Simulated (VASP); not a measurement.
The system is Ti3H2.

```
Ti H
1.0
     3.00298    0.00000    0.00000
     0.00000    3.00298    0.00000
     0.00000    0.00000    5.56473
Ti H
3 2
Direct
  0.00000 0.00000 0.00000
  0.50000 0.00000 0.63162
  0.00000 0.50000 0.36838
  0.50000 0.00000 0.25601
  0.00000 0.50000 0.74399
```

The cell was generated, and may not be a known phase.

```yaml
Program: VASP 6.6.1
Task: relaxation of cell and atoms
Functional: PBE
Potentials_or_basis: VASP PAW PBE potentials, release 64 (Ti_sv, H)
Cutoff: 500 eV
k_mesh: 5 × 5 × 3
Occupations: gaussian, width 0.2 eV
Spin: no spin polarisation
```

At the start: pressure 19.3 GPa; volume 10.04 Å³/atom.

Problem. Where does the relaxation end?

Solution. Over 19 steps the energy falls by 319.7 meV/atom and the volume is 11.12 Å³/atom (+10.8 %); space group P-4m2 (No. 115, to 0.1 Å) before and after.

Step by step:
```
step  energy change (eV)  largest force (eV/Å)  pressure (GPa)  volume (Å³)
   1              0.0000                0.7337           19.30        50.18
   2             -0.5526                0.3054           -3.25        59.45
   3             -0.5541                0.3091           -2.43        58.97
   4             -0.7557                0.4813           -3.17        58.98
   5             -1.3622                0.5590           -4.26        58.37
   6             -0.7933                0.3554            7.79        54.59
   7             -1.4877                0.3598           -2.91        57.67
   8             -1.5003                0.2175            3.94        54.42
   9             -1.5138                0.2472            0.90        55.75
  10             -1.5310                0.1852            0.45        55.93
  11             -1.5361                0.1798            0.14        56.10
  12             -1.5466                0.1811           -0.43        56.35
  13             -1.5607                0.1604           -1.80        56.97
  14             -1.5659                0.1561           -1.48        56.78
  15             -1.5780                0.1476           -0.50        56.21
  16             -1.5834                0.1828            1.58        55.08
  17             -1.5847                0.1711            0.92        55.44
  18             -1.5921                0.1393            0.68        55.48
  19             -1.5987                0.0703            0.23        55.58
```

Final structure:
```xyz
5
Lattice="2.7625 0.0000 0.0000 0.0000 2.7625 0.0000 0.0000 0.0000 7.2828" Properties=species:S:1:pos:R:3 pbc="T T T"
Ti    0.0000    0.0000    0.0000
Ti    1.3813    0.0000    4.8212
Ti    0.0000    1.3813    2.4616
H     1.3813    2.7625    1.6964
H     0.0000    1.3813    5.5864
```

Caveat: the k points lie up to 0.45 Å⁻¹ apart in the final cell, too coarse for converged energies and pressures of a metal; a cell axis changed by over 15 % at a fixed basis, so the end point is rough; the relaxation stopped at a loose force limit of 0.08 eV/Å, so its end isn't a converged minimum.

Time and hardware: the PBE cell relaxation behind this (5 atoms in its input) took 5.4 min (wall time) on one MPI rank of Intel Xeon 8481C. Launch command: `mpirun -np 1 vasp_std > vasp.out`. The host was shared with other jobs, which can slow a run.
